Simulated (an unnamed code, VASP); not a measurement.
**CdS in VASP and in the unnamed code**

```
Cd S
1.0
     4.15000    0.00000    0.00000
    -2.07500    3.59401    0.00000
     0.00000    0.00000    6.73700
Cd S
2 2
Cartesian
  0.0000 2.3960 0.0000
  2.0750 1.1980 3.3685
  0.0000 2.3960 2.5264
  2.2250 1.1980 5.8949
```

Alike in both runs: task single point; functional PBEsol; k mesh 9 × 9 × 4; occupations gaussian, width 0.05 eV; no spin polarisation.

|  | VASP | unnamed code |
| --- | --- | --- |
| version | VASP 6.6.1 | unnamed code |
| potentials or method | VASP PAW PBE potentials, release 64 (Cd, S) | scalar-relativistic, plane waves, PAW |
| plane-wave cutoff (eV) | 520 | 500 |
| valence electrons in the cell | 36 | 52 |

VASP gave:

- gap on the k mesh at the Fermi level (eV): 1.06
- pressure (GPa): -0.3
- traceless stress, the component that is largest in VASP (GPa): 1.53
- rms of the force components (eV/Å): 0.330

Estimate the unnamed code's values.

gap on the k mesh at the Fermi level (eV): 1.05; pressure (GPa): -0.7; traceless stress, the component that is largest in VASP (GPa): 1.47; rms of the force components (eV/Å): 0.320.

VASP's potentials were made for PBE, not for PBEsol. Atom by atom the forces differ by 0.010 eV/Å (rms over components). With one functional, cell and mesh, what is left measures potentials, basis and numerics. VASP's potentials hold 36 valence electrons a cell and the unnamed code's 52, so a difference there can come from the potentials and not from the codes.

Run times:

|  | VASP | unnamed code |
| --- | --- | --- |
| wall time | not given | 154 s |
| run on | 1 core | 1 thread |
| processor | Intel Xeon 6975P-C (Granite Rapids) | Arm Neoverse N1 |
| launch command | `mpirun -np 1 vasp_std > vasp.out` | `dft run input.yaml --threads 1 --pin off --max-ram 2560MiB --backend cpu --events-out ev --progress --plain --runs-dir out` |

Each run was timed once on a shared host, so it is rough. A time includes anything else that the run computed. The unnamed code was a development build. These times show the scale of the cost.
